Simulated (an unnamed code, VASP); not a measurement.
ZnO2: VASP beside the unnamed code

INCAR

```
ALGO = Normal ; EDIFF = 1E-6
ENCUT = 600 ; GGA = CA
GGA_COMPAT = F ; ISIF = 2
ISMEAR = 0 ; LASPH = T
LCHARG = T ; LELF = T
LREAL = F ; LVHAR = T
LWAVE = F ; NBANDS = 60
NELM = 120 ; PREC = Accurate
SIGMA = 0.05
```

File KPOINTS:

```
k-points
0
Gamma
  6 6 6
```

Contents of POSCAR:

```
ZnO2
1.0
    4.7880523134      0.2986920996      0.2986920996
    0.2986920996      4.7880523134      0.2986920996
    0.2986920996      0.2986920996      4.7880523134
Zn O
4 8
Direct
    0.0000000000      0.5000000000      0.5000000000
    0.5000000000      0.5000000000      0.0000000000
    0.5000000000      0.0000000000      0.5000000000
    0.0000000000      0.0000000000      0.0000000000
    0.4124106084      0.0875893916      0.9124106084
    0.0875893916      0.9124106084      0.4124106084
    0.9124106084      0.4124106084      0.0875893916
    0.5875893916      0.5875893916      0.5875893916
    0.4124106084      0.4124106084      0.4124106084
    0.0875893916      0.5875893916      0.9124106084
    0.9124106084      0.0875893916      0.5875893916
    0.5875893916      0.9124106084      0.0875893916
```

Input for the unnamed code:

```yaml
crystal:
  lattice:
    - [4.7880523134, 0.2986920996, 0.2986920996]
    - [0.2986920996, 4.7880523134, 0.2986920996]
    - [0.2986920996, 0.2986920996, 4.7880523134]
  atoms:
    - { symbol: Zn, position: [0.0, 0.5, 0.5] }
    - { symbol: Zn, position: [0.5, 0.5, 0.0] }
    - { symbol: Zn, position: [0.5, 0.0, 0.5] }
    - { symbol: Zn, position: [0.0, 0.0, 0.0] }
    - { symbol: O, position: [0.4124106094, 0.0875893906, 0.9124106094] }
    - { symbol: O, position: [0.0875893906, 0.9124106094, 0.4124106094] }
    - { symbol: O, position: [0.9124106094, 0.4124106094, 0.0875893906] }
    - { symbol: O, position: [0.5875893906, 0.5875893906, 0.5875893906] }
    - { symbol: O, position: [0.4124106094, 0.4124106094, 0.4124106094] }
    - { symbol: O, position: [0.0875893906, 0.5875893906, 0.9124106094] }
    - { symbol: O, position: [0.9124106094, 0.0875893906, 0.5875893906] }
    - { symbol: O, position: [0.5875893906, 0.9124106094, 0.0875893906] }
basis:
  ecutwfc: 520.0
kpoints:
  mp_grid: { grid: [6, 6, 6] }
hamiltonian:
  xc: lda
  pseudopotentials: { kind: paw, paw: { folder: soft_1 } }
scf:
  occupations: { method: gaussian, width: 0.05 }
output:
  forces: true
  stress: true
  eigenvalues: true
```

Alike in both runs: task single point; functional LDA; k mesh 6 × 6 × 6; occupations gaussian, width 0.05 eV; no spin polarisation.

```csv
,VASP,unnamed code
version,VASP 6.6.1,unnamed code
potentials or method,"VASP PAW LDA potentials, release 64 (Zn, O), cutoff 600 eV","scalar-relativistic, plane waves, PAW"
valence electrons in the cell,96,96
```

```csv
,VASP,unnamed code,unnamed code less VASP
gap on the k mesh at the Fermi level (eV),none,none,-
pressure (GPa),7.4,5.8,-1.62
"traceless stress, the component that is largest in VASP (GPa)",-12.40,-12.19,+0.205
rms of the force components (eV/Å),0.884,0.729,-0.1543
```

LDA's correlation is that of Perdew and Zunger in VASP and of Perdew and Wang (1992) in the unnamed code. Atom by atom the forces differ by 0.170 eV/Å (rms over components). A gap of «none» marks a metal or a gap that the smearing closes.

Run times:

|  | VASP | unnamed code |
| --- | --- | --- |
| wall time | not given | 8.2 s |
| run on | 1 core | 4 threads |
| processor | Intel Xeon 6975P-C (Granite Rapids) | Arm Neoverse V1 |
| launch command | `mpirun -np 1 vasp_std > vasp.out` | `dft run input.yaml --threads 4 --pin off --max-ram 8192MiB --backend cpu --events-out ev --progress --plain --runs-dir out` |

Each time is that of a single run on a host shared with other jobs, which can slow it. A run may also have computed things that aren't shown. The unnamed code was a development build.
